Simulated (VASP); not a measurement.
The system is HoN.

```
Ho N
1.0
     0.00000    2.43700    2.43700
     2.43700    0.00000    2.43700
     2.43700    2.43700    0.00000
Ho N
1 1
Direct
  0.00000 0.00000 0.00000
  0.50000 0.50000 0.50000
```

Base run:

| Property | Result |
| --- | --- |
| Program | VASP 6.6.1 |
| Functional | LDA |
| Potentials or basis | VASP PAW PBE potentials, release 64 (Ho, N) |
| Cutoff | 600 eV |
| k mesh | 8 × 8 × 8 |
| Occupations | fermi-dirac, width 0.1 eV |
| Spin | collinear spin, ferromagnetic start |
| Starting moments | [6.04, 0.0] μB |
| Fixed moment | 6.04 μB |
| Hubbard terms | Ho f U = 5.4 eV |

Its results: pressure -6.9 GPa; site moments Ho +4.54; N +0.60 μB.

**Question.** The run is repeated on the same cell with these changes: fixed moment from 6.04 μB to 3.77 μB; moments at the start from [6.04, 0.0] to [3.77, 0.0]. What comes out?

**Answer.** Pressure -9.7 GPa; site moments Ho +3.89; N -0.10 μB.

Caveats: the magnetic or orbital state may not be the lowest; the cell stands under tension; the PAW data sets were made with another functional, which shifts forces and pressure a little; the total moment is fixed, so each spin has its own Fermi level and the state may be an excited one.

Of two timed runs behind this (LDA+U single point; inputs of 2 atoms), the shorter took 3.6 min of wall time and the longer 4.9 min, on one MPI rank of Intel Xeon (Emerald Rapids) or Intel Xeon 8481C. Launch command: `mpirun -np 1 vasp_std > vasp.out`. The hosts were shared with other jobs, which can slow a run.
